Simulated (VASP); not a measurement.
# Fe (Fd-3m) in VASP: a series of runs

Fe is run at these levels: PBE; tasks: single point, relaxation of cell and atoms.

All numbers are computed with VASP 6.6.1; they aren't measurements. Logs are shortened: lines on timing, memory, paths and dates and some standing lists are left out, and cuts for length are marked.

### 1 The cell of the first run

It takes space group Fd-3m (No. 227, cubic). Conventional cell: a = 4.873 Å, b = 4.873 Å, c = 4.873 Å, α = 90.00°, β = 90.00°, γ = 90.00°. Fe (site symmetry -43m) has 4 Fe at 2.11 Å within 2.8 Å.

### 2 Single point, PBE

Input file INCAR:

```
  PREC = Accurate
  ENCUT = 520
  EDIFF = 1E-6
  ISMEAR = 0
  SIGMA = 0.1
  LREAL = F
  LASPH = T
  NELM = 80
  ALGO = Normal
  ISIF = 2
  LWAVE = F
  LCHARG = T
  GGA = PE
  LELF = T
  LVHAR = T
  NBANDS = 15
```

Input file KPOINTS:

```
Automatic mesh
0
Gamma
  6 6 6
```

Input file POSCAR:

```
Fe
1.0
    0.0000000000      2.4365235877      2.4365235877
    2.4365235877      0.0000000000      2.4365235877
    2.4365235877      2.4365235877      0.0000000000
Fe
2
Direct
    0.5000000000      0.5000000000      0.5000000000
    0.7500000000      0.7500000000      0.7500000000
```

Potentials or basis: VASP PAW PBE potentials, release 64 (Fe).

On the command line:

```bash
$ cat potpaw_PBE.64/Fe/POTCAR > POTCAR
$ mpirun -np 1 vasp_std > vasp.out
```

OUTCAR:

```text
PREC = Accurate
   ENCUT = 520
   EDIFF = 1E-6
   ISMEAR = 0
   LREAL = F
   LASPH = T
   NELM = 80
   ISIF = 2
   GGA = PE

 ion  position               nearest neighbor table
   1  0.500  0.500  0.500-   2 2.11   2 2.11   2 2.11   2 2.11
   2  0.750  0.750  0.750-   1 2.11   1 2.11   1 2.11   1 2.11

  LATTYP: Found a face centered cubic cell.
 ALAT       =     4.8730471754

  Lattice vectors:

 A1 = (   0.0000000000,   2.4365235877,   2.4365235877)
 A2 = (   2.4365235877,   0.0000000000,   2.4365235877)
 A3 = (   2.4365235877,   2.4365235877,   0.0000000000)

Analysis of symmetry for initial positions (statically):
=====================================================================
 Subroutine PRICEL returns:
 Original cell was already a primitive cell.

 Routine SETGRP: Setting up the symmetry group for a
 face centered cubic supercell.

 Subroutine GETGRP returns: Found 48 space group operations
 (whereof 24 operations were pure point group operations)
 out of a pool of 48 trial point group operations.

The static configuration has the point symmetry T_d .
 The point group associated with its full space group is O_h .

Analysis of symmetry for dynamics (positions and initial velocities):
=====================================================================
 Subroutine PRICEL returns:
 Original cell was already a primitive cell.

 Routine SETGRP: Setting up the symmetry group for a
 face centered cubic supercell.

 Subroutine GETGRP returns: Found 48 space group operations
 (whereof 24 operations were pure point group operations)
 out of a pool of 48 trial point group operations.

The dynamic configuration has the point symmetry T_d .
 The point group associated with its full space group is O_h .

 Subroutine INISYM returns: Found 48 space group operations
 (whereof 24 operations are pure point group operations),
 and found     1 'primitive' translations

----------------------------------------------------------------------------------------

                                     Primitive cell

  volume of cell :      28.9296

  direct lattice vectors                    reciprocal lattice vectors
     0.000000000  2.436523588  2.436523588    -0.205210408  0.205210408  0.205210408
     2.436523588  0.000000000  2.436523588     0.205210408 -0.205210408  0.205210408
     2.436523588  2.436523588  0.000000000     0.205210408  0.205210408 -0.205210408

  length of vectors
[... 83 lines left out ...]
   PSTRESS=    0.0 pullay stress
   NELECT =      16.0000    total number of electrons
   NUPDOWN=      -1.0000    fix difference up-down
   EMIN   =  10.00;   EMAX   =-10.00  energy-range for DOS
   EFERMI =   0.00;   METHOD = LEGACY
   ISMEAR =     0;   SIGMA  =   0.10  broadening in eV -4-tet -1-fermi 0-gaus
   EFERMI_NEDOS =   21; number of points for ismear=-14 and -15
   IALGO  =     38    algorithm
   IMIX   =      4    mixing-type and parameters
     AMIX     =   0.40;   BMIX     =  1.00
     AMIX_MAG =   1.60;   BMIX_MAG =  1.00
  volume/ion in A,a.u.               =      14.46        97.61
  Fermi-wavevector in a.u.,A,eV,Ry     =   1.343799  2.539411 24.569331  1.805795
  Thomas-Fermi vector in A             =   2.471844
   LORBIT       =      0    0 simple, 1 ext, 2 COOP (PROOUT), +10 PAW based schemes
   GGA     = PE    functional components
   LHFCALC =     F    Hartree Fock is set to
   AEXX    =    0.0000 exact exchange contribution
   IVDW    =     0    specifies the selected vdW correction
   LEPSILON=     F    determine dielectric tensor
   LRPA    =     F    only Hartree local field effects (RPA)
 non-spin polarized calculation
 Gauss-broadening in eV      SIGMA  =   0.10
  energy-cutoff  :      520.00
  volume of cell :       28.93
 maximum number of plane-waves:       791
 NGX is ok and might be reduce to    28
   NGX = 13   NGY = 13   NGZ = 13

 number of electron      16.0000007 magnetization

 Free energy of the ion-electron system (eV)
  ---------------------------------------------------
  ext. energy  EPLUGINS =         0.00000000
  ---------------------------------------------------
  free energy    TOTEN  =       -13.99177816 eV

  energy without entropy =      -13.97729333  energy(sigma->0) =      -13.98453574

 E-fermi :   3.6042     XC(G=0): -11.5154

 val. band max:        3.4942448685   @ k =   0.3333   0.1667   0.0000
 cond. band min:       3.6278955246   @ k =   0.5000   0.1667   0.0000
 fundamental gap:      0.1336506561
 Fermi energy:         3.6041652722

 k-point     1 :       0.0000    0.0000    0.0000
  band No.  band energies     occupation
      1      -3.0522      2.00000
      2       0.8640      2.00000
      3       0.8640      2.00000
      4       1.1642      2.00000
      5       1.1642      2.00000
      6       1.1642      2.00000
      7       3.2091      2.00000
      8       3.2091      2.00000
      9       3.2091      2.00000
     10       4.8320      0.00000
     11       4.8320      0.00000
     12      17.8859      0.00000
     13      17.8859      0.00000
     14      17.8859      0.00000
[... 257 lines left out ...]
      2       0.0645      2.00000
      3       1.4844      2.00000
      4       1.4844      2.00000
      5       2.1771      2.00000
      6       2.1771      2.00000
      7       2.6672      2.00000
      8       2.6672      2.00000
      9       4.9784      0.00000
     10       4.9784      0.00000
     11       6.5841      0.00000
     12       6.5841      0.00000
     13       7.8237      0.00000
     14       7.8237      0.00000
     15      17.5339      0.00000

------------------------ aborting loop because EDIFF is reached ----------------------------------------

  FORCE on cell =-STRESS in cart. coord.  units (eV):
  Direction    XX          YY          ZZ          XY          YZ          ZX
  --------------------------------------------------------------------------------------
  -------------------------------------------------------------------------------------
  Total       -0.2581546     -0.2581546     -0.2581546      0.0000000      0.0000000      0.0000000
  in kB      -14.2971190    -14.2971190    -14.2971190      0.0000000      0.0000000      0.0000000
  external PRESSURE =     -14.2971190 kB  Pullay stress =       0.0000000 kB

 VOLUME and BASIS-vectors are now :
 -----------------------------------------------------------------------------
  energy-cutoff  :      520.00
  volume of cell :       28.93
      direct lattice vectors                 reciprocal lattice vectors
     0.000000000  2.436523588  2.436523588    -0.205210408  0.205210408  0.205210408
     2.436523588  0.000000000  2.436523588     0.205210408 -0.205210408  0.205210408
     2.436523588  2.436523588  0.000000000     0.205210408  0.205210408 -0.205210408

 POSITION                                       TOTAL-FORCE (eV/Angst)
 -----------------------------------------------------------------------------------
      2.43652      2.43652      2.43652        -0.000000     -0.000000     -0.000000
      3.65479      3.65479      3.65479         0.000000      0.000000      0.000000
 -----------------------------------------------------------------------------------
    total drift:                                0.000000      0.000000      0.000000

  FREE ENERGIE OF THE ION-ELECTRON SYSTEM (eV)
  ---------------------------------------------------
  free  energy   TOTEN  =       -13.9917781597 eV

  energy  without entropy=      -13.9772933254  energy(sigma->0) =      -13.98453574
```

stdout:

```text
POSCAR found type information on POSCAR Fe
 POSCAR found :  1 types and       2 ions
 scaLAPACK will be used
 LDA part: xc-table for (Slater+PW92), standard interpolation
 POSCAR, INCAR and KPOINTS ok, starting setup
 FFT: planning ... GRIDC
 FFT: planning ... GRID_SOFT
 FFT: planning ... GRID
 WAVECAR not read
 entering main loop
```

Run time: 6.5 s. Hardware: 1 thread of Intel Xeon 6975P-C (Granite Rapids), shared host; peak memory 0.15 GiB.

Results:

```
Free energy            : -13.9918 eV
Pressure               : -1.4 GPa
Band gap on the k mesh : zero (band 8 reaches 3.87 eV, above the bottom of band 9 at 3.20 eV)
```

Caveat: the k points lie up to 0.37 Å⁻¹ apart; the run has no spin polarisation. Spin polarisation is off, so any magnetic state and its effect on volume and gap are missing.

### 3 Relaxation of cell and atoms, PBE

This run uses another cell than the first one, of 13.41 Å³/atom, 0.927 times its volume.

Input file INCAR:

```
  PREC = Accurate
  ENCUT = 600
  EDIFF = 1E-6
  ISMEAR = 0
  SIGMA = 0.1
  LREAL = F
  LASPH = T
  NELM = 80
  ALGO = Normal
  ISIF = 3
  LWAVE = F
  LCHARG = F
  GGA = PE
  IBRION = 2
  NSW = 90
  EDIFFG = -0.04
```

KPOINTS is that of step 2.

Input file POSCAR:

```
Fe
1.0
    0.0000000000      2.3755431895      2.3755431895
    2.3755431895      0.0000000000      2.3755431895
    2.3755431895      2.3755431895      0.0000000000
Fe
2
Direct
    0.5000000000      0.5000000000      0.5000000000
    0.7500000000      0.7500000000      0.7500000000
```

Potentials or basis: VASP PAW PBE potentials, release 64 (Fe).

On the command line:

```bash
$ cat potpaw_PBE.64/Fe/POTCAR > POTCAR
$ mpirun -np 1 vasp_std > vasp.out
```

OUTCAR:

```text
PREC = Accurate
   ENCUT = 600
   EDIFF = 1E-6
   ISMEAR = 0
   LREAL = F
   LASPH = T
   NELM = 80
   ISIF = 3
   GGA = PE
   IBRION = 2
   NSW = 90
   EDIFFG = -0.04

 ion  position               nearest neighbor table
   1  0.500  0.500  0.500-   2 2.06   2 2.06   2 2.06   2 2.06
   2  0.750  0.750  0.750-   1 2.06   1 2.06   1 2.06   1 2.06

  LATTYP: Found a face centered cubic cell.
 ALAT       =     4.7510863790

  Lattice vectors:

 A1 = (   0.0000000000,   2.3755431895,   2.3755431895)
 A2 = (   2.3755431895,   0.0000000000,   2.3755431895)
 A3 = (   2.3755431895,   2.3755431895,   0.0000000000)

Analysis of symmetry for initial positions (statically):
=====================================================================
 Subroutine PRICEL returns:
 Original cell was already a primitive cell.

 Routine SETGRP: Setting up the symmetry group for a
 face centered cubic supercell.

[... 146 lines left out ...]
  volume of cell :       26.81
 maximum number of plane-waves:       934
   NGX = 13   NGY = 13   NGZ = 13

--------------------------------------- Ionic step        1  -------------------------------------------

 number of electron      15.9999993 magnetization

 Free energy of the ion-electron system (eV)
  ---------------------------------------------------
  ext. energy  EPLUGINS =         0.00000000
  ---------------------------------------------------
  free energy    TOTEN  =       -13.92965212 eV

  energy without entropy =      -13.91725444  energy(sigma->0) =      -13.92345328

------------------------ aborting loop because EDIFF is reached ----------------------------------------

  FORCE on cell =-STRESS in cart. coord.  units (eV):
  Direction    XX          YY          ZZ          XY          YZ          ZX
  --------------------------------------------------------------------------------------
  -------------------------------------------------------------------------------------
  Total        1.9341777      1.9341777      1.9341777      0.0000000     -0.0000000     -0.0000000
  in kB      115.5814588    115.5814588    115.5814588      0.0000000     -0.0000000     -0.0000000
  external PRESSURE =     115.5814588 kB  Pullay stress =       0.0000000 kB
[... 59 lines left out ...]
--------------------------------------- Ionic step        3  -------------------------------------------

 number of electron      16.0000009 magnetization

 Free energy of the ion-electron system (eV)
  ---------------------------------------------------
  ext. energy  EPLUGINS =         0.00000000
  ---------------------------------------------------
  free energy    TOTEN  =       -13.99181496 eV

  energy without entropy =      -13.97760523  energy(sigma->0) =      -13.98471010

 E-fermi :   3.6828     XC(G=0): -11.5629

 val. band max:        3.5699048400   @ k =   0.3333   0.1667   0.0000
 cond. band min:       3.7076000696   @ k =   0.5000   0.1667   0.0000
 fundamental gap:      0.1376952296
 Fermi energy:         3.6827778476

 k-point     1 :       0.0000    0.0000    0.0000
  band No.  band energies     occupation
      1      -3.0179      2.00000
      2       0.9068      2.00000
      3       0.9068      2.00000
      4       1.2171      2.00000
      5       1.2171      2.00000
      6       1.2171      2.00000
      7       3.2829      2.00000
      8       3.2829      2.00000
      9       3.2829      2.00000
     10       4.9278      0.00000
     11       4.9278      0.00000
     12      18.0579      0.00000
[... 252 lines left out ...]
  FREE ENERGIE OF THE ION-ELECTRON SYSTEM (eV)
  ---------------------------------------------------
  free  energy   TOTEN  =       -13.9918149646 eV

  energy  without entropy=      -13.9776052285  energy(sigma->0) =      -13.98471010

 reached required accuracy - stopping structural energy minimisation
```

OSZICAR:

```text
N       E                     dE             d eps       ncg     rms          rms(c)
DAV:   1     0.951091751052E+02    0.95109E+02   -0.80311E+03   384   0.187E+03
DAV:   2    -0.106314019543E+02   -0.10574E+03   -0.96544E+02   392   0.298E+02
DAV:   3    -0.153090868692E+02   -0.46777E+01   -0.40610E+01   476   0.773E+01
[... 25 lines left out ...]
DAV:   4    -0.139927932700E+02    0.12250E-01   -0.82987E-03   412   0.114E+00    0.291E-01
DAV:   5    -0.139918104682E+02    0.98280E-03   -0.24648E-03   428   0.445E-01    0.524E-02
DAV:   6    -0.139918197510E+02   -0.92827E-05   -0.10283E-04   420   0.172E-01    0.204E-02
DAV:   7    -0.139918147694E+02    0.49816E-05   -0.24405E-06   416   0.148E-02    0.223E-03
DAV:   8    -0.139918149646E+02   -0.19528E-06   -0.10546E-07   196   0.565E-03
   3 F= -.13991815E+02 E0= -.13984710E+02  d E =-.621628E-01
```

Wall time 15 s (1 thread of Intel Xeon 6975P-C (Granite Rapids), shared host); peak memory 0.15 GiB.

What came out:

```
Free energy                            : -13.9918 eV
Relaxed volume                         : 14.33 Å³/atom
Relaxed cell                           : a = 3.435 Å, b = 3.435 Å, c = 3.435 Å, α = 60.00°, β = 60.00°, γ = 60.00°
Space group after relaxing (to 0.05 Å) : Fd-3m (No. 227)
Energy gained by relaxing              : 31.1 meV/atom
Ionic steps                            : 3
Pressure after relaxing                : -0.1 GPa
Band gap on the k mesh                 : zero (band 8 reaches 3.95 eV, above the bottom of band 9 at 3.27 eV)
```

Step by step:
| step | energy change (eV) | largest force (eV/Å) | pressure (GPa) | volume (Å³) |
| --- | --- | --- | --- | --- |
| 1 | 0.0000 | 0.0000 | 11.56 | 26.81 |
| 2 | 0.0020 | 0.0000 | -9.19 | 30.74 |
| 3 | -0.0622 | 0.0000 | -0.10 | 28.66 |

Final structure:
```xyz
2
Lattice="0.0000 2.4290 2.4290 2.4290 0.0000 2.4290 2.4290 2.4290 0.0000" Properties=species:S:1:pos:R:3 pbc="T T T"
Fe    2.4290    2.4290    2.4290
Fe    3.6435    3.6435    3.6435
```

Caveat: the k points lie up to 0.37 Å⁻¹ apart in the final cell; the run has no spin polarisation.

(Part 1 of 3 ends here.)
